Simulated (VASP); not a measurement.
A run of VASP 6.6.1 is set up as follows.

File INCAR:

```
SYSTEM = Be2TeO
ALGO     = Normal         ! electronic algorithm
EDIFF    = 1E-6           ! SCF threshold, eV
ENCUT    = 600            ! plane-wave cutoff, eV
GGA      = PE             ! functional
GGA_COMPAT= .FALSE.      
ISIF     = 2              ! what is computed and relaxed
ISMEAR   = -1             ! smearing method
LASPH    = .TRUE.         ! aspherical terms in the spheres
LCHARG   = .FALSE.        ! write CHGCAR
LREAL    = .FALSE.        ! projectors in reciprocal space
LWAVE    = .FALSE.        ! write WAVECAR
NBANDS   = 16             ! bands
NELM     = 120            ! most SCF steps
PREC     = Accurate       ! precision mode
SIGMA    = 0.02           ! smearing width, eV
```

File KPOINTS:

```
k-points
0
G
  6 6 4
  0 0 0
```

Contents of POSCAR:

```
Be2TeO
1.0
    3.4908807376      0.0000000000      0.0000000000
   -1.7454403688      3.0231914004      0.0000000000
    0.0000000000      0.0000000000      5.5069900077
O Te Be
1 1 2
Direct
    0.6666666667      0.3333333333     -0.0073752455
    0.3333333333      0.6666666667      0.4975362877
    0.6666666667      0.3333333333      0.7066496399
    0.3333333333      0.6666666667      0.0531893179
```

Potentials or basis: VASP PAW PBE potentials, release 64 (O, Te, Be).

Launch:

```bash
$ cat potpaw_PBE.64/O/POTCAR potpaw_PBE.64/Te/POTCAR potpaw_PBE.64/Be/POTCAR > POTCAR
$ mpirun -np 1 vasp_std > vasp.out
```

(1) Predict the band gap on the k mesh.

(2) Predict the pressure.

## Answers

(1) zero (bands 8 and 9 overlap by 0.33 eV).

(2) 1.3 GPa.

Caveat: semilocal functionals underestimate gaps, and a narrow one can read as zero; spin-orbit coupling is left out, which moves the levels of the heavy elements.

Time and hardware: the PBE single point behind this (4 atoms in its input) took 35 s (wall time) on one MPI rank of Intel Xeon 8259CL. The host was shared with other jobs.
